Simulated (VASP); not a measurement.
# MgO (Cm) in VASP: single point with LDA

Aim: the single point of MgO with LDA.

Program: VASP 6.6.1. These are calculated values, not measurements. Logs are shortened: lines on timing, memory, paths and dates and some standing lists are left out, and cuts for length are marked.

### 1 The cell of the first run

The structure is monoclinic, space group Cm (No. 8). The conventional cell has a = 5.096 Å, b = 2.942 Å, c = 17.403 Å, α = 90.00°, β = 98.42°, γ = 90.00°. Mg (site symmetry m) has 6 O at 2.08 Å within 2.8 Å. Mg (site symmetry m) has 6 O at 2.08 Å within 2.8 Å. Within 2.8 Å of Mg (site symmetry m) lie 6 O at 2.08 Å. Within 2.8 Å of Mg (site symmetry m) lie 6 O at 2.08 Å. Within 2.8 Å of Mg (site symmetry m) lie 6 O at 2.08 Å. Within 2.8 Å of Mg (site symmetry m) lie 3 O at 2.08 Å. Within 2.8 Å of O (site symmetry m) lie 6 Mg at 2.08 Å. O (site symmetry m) has 6 Mg at 2.08 Å within 2.8 Å.

### 2 Single point, LDA (the part above a cut slid along it)

INCAR

```
SYSTEM = MgO
ALGO = Normal
EDIFF = 1E-7
ENCUT = 520
ISIF = 2
ISMEAR = 0
ISYM = 0
LASPH = .True.
LCHARG = .True.
LELF = .True.
LREAL = .False.
LVHAR = .True.
LWAVE = .False.
NBANDS = 36
NELM = 80
PREC = Accurate
SIGMA = 0.05
```

KPOINTS

```
k-points
0
Gamma
  9 9 2
  0 0 0
```

POSCAR

```
MgO
1.0
    2.0806186598     -2.0806186598      0.0000000000
    2.0806186598      0.0000000000     -2.0806186598
   10.9793647227      9.9390553928      8.8987460629
Mg O
6 6
Direct
    1.0000000000     -0.1570032496      0.3140064992
    0.3333333333      0.2461093058      0.1744480551
    0.6666666667      0.4398841950      0.4535649433
    1.0000000000      0.6336590842      0.7326818316
    0.3333333333      0.0367716396      0.5931233875
    0.6666666667      0.6492218612      0.0348896110
    0.6666666667      0.5445530281      0.2442272772
    0.0000000000     -0.0523344165      0.1046688331
    0.3333333333      0.1414404727      0.3837857213
    0.6666666667      0.3352153619      0.6629026095
    1.0000000000      0.7383279173      0.5233441654
    0.3333333333     -0.0678971935      0.8024610536
```

Potentials or basis: VASP PAW LDA potentials, release 64 (Mg, O).

On the command line:

```console
$ cat potpaw_LDA.64/Mg/POTCAR potpaw_LDA.64/O/POTCAR > POTCAR
$ mpirun -np 1 vasp_std > vasp.out
```

OUTCAR:

```text
SYSTEM = MgO
   EDIFF = 1E-7
   ENCUT = 520
   ISIF = 2
   ISMEAR = 0
   ISYM = 0
   LASPH = .True.
   LREAL = .False.
   NELM = 80
   PREC = Accurate

 ion  position               nearest neighbor table
   1  0.000  0.843  0.314-   7 2.08   7 2.08   7 2.08   9 2.08   9 2.08   9 2.08   2 2.94   2 2.94
                             3 2.94   3 2.94   2 2.94   3 2.94
   2  0.333  0.246  0.174-   8 2.08   8 2.08   8 2.08   7 2.08   7 2.08   7 2.08   6 2.94   1 2.94
                             1 2.94   6 2.94   1 2.94   6 2.94
   3  0.667  0.440  0.454-   9 2.08   9 2.08   9 2.08  11 2.08  11 2.08  11 2.08   1 2.94   1 2.94
                             1 2.94   5 2.94   5 2.94   5 2.94
   4  0.000  0.634  0.733-  12 2.08  12 2.08  12 2.08  10 2.08  10 2.08  10 2.08   5 2.94   5 2.94
                             5 2.94
   5  0.333  0.037  0.593-  10 2.08  10 2.08  10 2.08  11 2.08  11 2.08  11 2.08   4 2.94   4 2.94
                             4 2.94   3 2.94   3 2.94   3 2.94
   6  0.667  0.649  0.035-   8 2.08   8 2.08   8 2.08   2 2.94   2 2.94   2 2.94
   7  0.667  0.545  0.244-   1 2.08   1 2.08   1 2.08   2 2.08   2 2.08   2 2.08
   8  0.000  0.948  0.105-   2 2.08   2 2.08   2 2.08   6 2.08   6 2.08   6 2.08
   9  0.333  0.141  0.384-   3 2.08   3 2.08   3 2.08   1 2.08   1 2.08   1 2.08
  10  0.667  0.335  0.663-   5 2.08   5 2.08   5 2.08   4 2.08   4 2.08   4 2.08
  11  0.000  0.738  0.523-   3 2.08   3 2.08   5 2.08   5 2.08   3 2.08   5 2.08
  12  0.333  0.932  0.802-   4 2.08   4 2.08   4 2.08

IMPORTANT INFORMATION: All symmetrisations will be switched off!
NOSYMM: (Re-)initialisation of all symmetry stuff for point group C_1.

----------------------------------------------------------------------------------------

                                     Primitive cell

  volume of cell :     129.0777

  direct lattice vectors                    reciprocal lattice vectors
     2.080618660 -2.080618660  0.000000000     0.160208759 -0.320417518  0.160208759
     2.080618660  0.000000000 -2.080618660     0.143439895  0.143439895 -0.337186382
    10.979364723  9.939055393  8.898746063     0.033537728  0.033537728  0.033537728

  length of vectors
     2.942439127  2.942439127 17.277701042     0.392429712  0.393503066  0.058089048

  position of ions in fractional coordinates (direct lattice)
     0.000000000  0.842996750  0.314006499
     0.333333333  0.246109306  0.174448055
     0.666666667  0.439884195  0.453564943
     0.000000000  0.633659084  0.732681832
     0.333333333  0.036771640  0.593123388
     0.666666667  0.649221861  0.034889611
     0.666666667  0.544553028  0.244227277
     0.000000000  0.947665583  0.104668833
     0.333333333  0.141440473  0.383785721
     0.666666667  0.335215362  0.662902610
     0.000000000  0.738327917  0.523344165
     0.333333333  0.932102806  0.802461054

  ion indices of the primitive-cell ions
   primitive index   ion index
                 1           1
                 2           2
                 3           3
                 4           4
                 5           5
                 6           6
                 7           7
                 8           8
                 9           9
                10          10
                11          11
                12          12

----------------------------------------------------------------------------------------

 KPOINTS: k-points

Automatic generation of k-mesh.
 Grid dimensions read from file:
 generate k-points for:    9    9    2

 Generating k-lattice:

  Cartesian coordinates                     Fractional coordinates (reciprocal lattice)
     0.017800973 -0.035601946  0.017800973     0.111111111  0.000000000  0.000000000
     0.015937766  0.015937766 -0.037465154     0.000000000  0.111111111  0.000000000
     0.016768864  0.016768864  0.016768864     0.000000000  0.000000000  0.500000000

  Length of vectors
     0.043603301  0.043722563  0.029044524

  Shift w.r.t. Gamma in fractional coordinates (k-lattice)
     0.000000000  0.000000000  0.000000000

 -----------------------------------------------------------------------------
|                                                                             |
|           W    W    AA    RRRRR   N    N  II  N    N   GGGG   !!!           |
[... 13 lines left out ...]
|                                                                             |
 -----------------------------------------------------------------------------

 WARNING: IBZKPT: internal override: KBLOWUP is changed to .FALSE.
      ... skipping the blow-up phase ...

 Subroutine IBZKPT returns following result:
 ===========================================

 Found     82 irreducible k-points:

 Following reciprocal coordinates:
            Coordinates               Weight
  0.000000  0.000000  0.000000      1.000000
  0.111111  0.000000  0.000000      2.000000
  0.222222  0.000000  0.000000      2.000000
  0.333333  0.000000  0.000000      2.000000
  0.444444  0.000000  0.000000      2.000000
  0.000000  0.111111  0.000000      2.000000
[... 16 lines left out ...]
 -0.111111  0.222222  0.000000      2.000000
  0.000000  0.333333 -0.000000      2.000000
 [... further k-points ...]
   k-points           NKPTS =     82   k-points in BZ     NKDIM =     82   number of bands    NBANDS=     36
   number of dos      NEDOS =    301   number of ions     NIONS =     12
   total plane-waves  NPLWV =  80640
   dimension x,y,z NGX =    24 NGY =   24 NGZ =  140
   dimension x,y,z NGXF=    48 NGYF=   48 NGZF=  280
   ions per type =               6   6
   NGX,Y,Z   is equivalent  to a cutoff of  13.56, 13.56, 13.47 a.u.
   NGXF,Y,Z  is equivalent  to a cutoff of  27.12, 27.12, 26.94 a.u.
 SYSTEM =  MgO
   PREC   = accura    normal or accurate (medium, high low for compatibility)
   ISTART =      0    job   : 0-new  1-cont  2-samecut
   ICHARG =      2    charge: 1-file 2-atom 10-const
   ISPIN  =      1    spin polarized calculation?
   LNONCOLLINEAR =      F non collinear calculations
   LSORBIT =      F    spin-orbit coupling
   LASPH  =      T    aspherical Exc in radial PAW
   ENCUT  =  520.0 eV  38.22 Ry    6.18 a.u.   5.47  5.47 32.13*2*pi/ulx,y,z
   NELM   =     80;   NELMIN=  2; NELMDL= -5     # of ELM steps
   EDIFF  = 0.1E-06   stopping-criterion for ELM
   LREAL  =      F    real-space projection
   EDIFFG = 0.1E-05   stopping-criterion for IOM
   NSW    =      0    number of steps for IOM
   IBRION =     -1    ionic relax: 0-MD 1-quasi-New 2-CG
   NFREE  =      0    steps in history (QN), initial steepest desc. (CG)
   ISIF   =      2    stress and relaxation
   ISYM   =      0    0-nonsym 1-usesym 2-fastsym
   POTIM  = 0.5000    time-step for ionic-motion
   TEBEG  =    0.0;   TEEND  =   0.0 temperature during run
   PSTRESS=    0.0 pullay stress
   NELECT =      48.0000    total number of electrons
   NUPDOWN=      -1.0000    fix difference up-down
   EMIN   =  10.00;   EMAX   =-10.00  energy-range for DOS
   EFERMI =   0.00;   METHOD = LEGACY
   ISMEAR =     0;   SIGMA  =   0.05  broadening in eV -4-tet -1-fermi 0-gaus
   EFERMI_NEDOS =   21; number of points for ismear=-14 and -15
   IALGO  =     38    algorithm
   IMIX   =      4    mixing-type and parameters
     AMIX     =   0.40;   BMIX     =  1.00
     AMIX_MAG =   1.60;   BMIX_MAG =  1.00
  volume/ion in A,a.u.               =      10.76        72.59
  Fermi-wavevector in a.u.,A,eV,Ry     =   1.177257  2.224694 18.856793  1.385935
  Thomas-Fermi vector in A             =   2.313607
   LORBIT       =      0    0 simple, 1 ext, 2 COOP (PROOUT), +10 PAW based schemes
   GGA     = CA    functional components
   LHFCALC =     F    Hartree Fock is set to
   AEXX    =    0.0000 exact exchange contribution
   IVDW    =     0    specifies the selected vdW correction
   LEPSILON=     F    determine dielectric tensor
   LRPA    =     F    only Hartree local field effects (RPA)
 non-spin polarized calculation
 Gauss-broadening in eV      SIGMA  =   0.05
  energy-cutoff  :      520.00
  volume of cell :      129.08
 maximum number of plane-waves:      3565
 NGX is ok and might be reduce to    24

 number of electron      48.0000007 magnetization

 Free energy of the ion-electron system (eV)
  ---------------------------------------------------
  ext. energy  EPLUGINS =         0.00000000
  ---------------------------------------------------
  free energy    TOTEN  =       -74.87988508 eV

  energy without entropy =      -74.87571118  energy(sigma->0) =      -74.87779813

 E-fermi :   3.4480     XC(G=0): -10.6867

 val. band max:        3.3988943902   @ k =   0.3333   0.1111   0.0000
 cond. band min:       3.4706648791   @ k =   0.3333   0.3333   0.5000
 fundamental gap:      0.0717704889
 Fermi energy:         3.4480191496

 k-point     1 :       0.0000    0.0000    0.0000
  band No.  band energies     occupation
      1     -17.1826      2.00000
      2     -16.1899      2.00000
      3     -15.3528      2.00000
      4     -14.5310      2.00000
      5     -13.6418      2.00000
      6     -12.0632      2.00000
[... 925 lines left out ...]
     35      12.9399      0.00000
     36      13.4745      0.00000

 [... further k-points ...]

------------------------ aborting loop because EDIFF is reached ----------------------------------------

  FORCE on cell =-STRESS in cart. coord.  units (eV):
  Direction    XX          YY          ZZ          XY          YZ          ZX
  --------------------------------------------------------------------------------------
  -------------------------------------------------------------------------------------
  Total       -1.4866275     -1.4504461     -1.4866557     -0.6016853     -0.6016717     -0.6257279
  in kB      -18.4527631    -18.0036612    -18.4531130     -7.4684181     -7.4682494     -7.7668468
  external PRESSURE =     -18.3031791 kB  Pullay stress =       0.0000000 kB

 VOLUME and BASIS-vectors are now :
 -----------------------------------------------------------------------------
  energy-cutoff  :      520.00
  volume of cell :      129.08
      direct lattice vectors                 reciprocal lattice vectors
     2.080618660 -2.080618660  0.000000000     0.160208759 -0.320417518  0.160208759
     2.080618660  0.000000000 -2.080618660     0.143439895  0.143439895 -0.337186382
    10.979364723  9.939055393  8.898746063     0.033537728  0.033537728  0.033537728

 POSITION                                       TOTAL-FORCE (eV/Angst)
 -----------------------------------------------------------------------------------
      5.20155      3.12093      1.04031         0.382738      0.382817      0.382750
      3.12093      1.04031      1.04031         0.435757      0.435659      0.435760
      7.28217      3.12093      3.12093         0.383256      0.383259      0.383281
      9.36278      7.28217      5.20155         0.768083      0.767960      0.768102
      7.28217      5.20155      5.20155         0.385891      0.385991      0.385884
      3.12093     -1.04031     -1.04031        -0.314569     -0.308360     -0.314559
      5.20155      1.04031      1.04031        -0.377170     -0.377190     -0.377314
      3.12093      1.04031     -1.04031        -0.091326     -0.089793     -0.091539
      5.20155      3.12093      3.12093        -0.381857     -0.381686     -0.381539
      9.36278      5.20155      5.20155        -0.450949     -0.451074     -0.451143
      7.28217      5.20155      3.12093        -0.385492     -0.385508     -0.385547
     11.44340      7.28217      5.20155        -0.354363     -0.362076     -0.354135
 -----------------------------------------------------------------------------------
    total drift:                                0.000088     -0.000029     -0.000021

  FREE ENERGIE OF THE ION-ELECTRON SYSTEM (eV)
  ---------------------------------------------------
  free  energy   TOTEN  =       -74.8798850812 eV

  energy  without entropy=      -74.8757111792  energy(sigma->0) =      -74.87779813
```

Wall time 7.4 min (1 thread of Intel Xeon Platinum 8124M at 3.00GHz (Skylake/Cascade Lake), shared host); peak memory 0.41 GiB.

What came out:

* Free energy: -74.8799 eV
* Pressure: -1.8 GPa
* Largest force: 1.330 eV/Å
* Band gap on the k mesh: zero (bands 24 and 25 overlap by 0.50 eV)

Forces on the atoms (eV/Å):
```
Mg   0.383  0.383  0.383
Mg   0.436  0.436  0.436
Mg   0.383  0.383  0.383
Mg   0.768  0.768  0.768
Mg   0.386  0.386  0.386
Mg  -0.315 -0.308 -0.315
O   -0.377 -0.377 -0.377
O   -0.091 -0.090 -0.092
O   -0.382 -0.382 -0.382
O   -0.451 -0.451 -0.451
O   -0.385 -0.386 -0.386
O   -0.354 -0.362 -0.354
```

Stress tensor (GPa, compression positive):
```
-1.85 -0.75 -0.78
-0.75 -1.80 -0.75
-0.78 -0.75 -1.85
```

Caveat: the cell differs from its parent crystal (the part above a cut slid along it); semilocal functionals underestimate gaps, and a narrow one can read as zero; forces of over 1 eV/Å act on the atoms, so gaps and moduli don't describe the material at rest.

The gap in the log of VASP goes by the Fermi energy; the results here count the filled bands.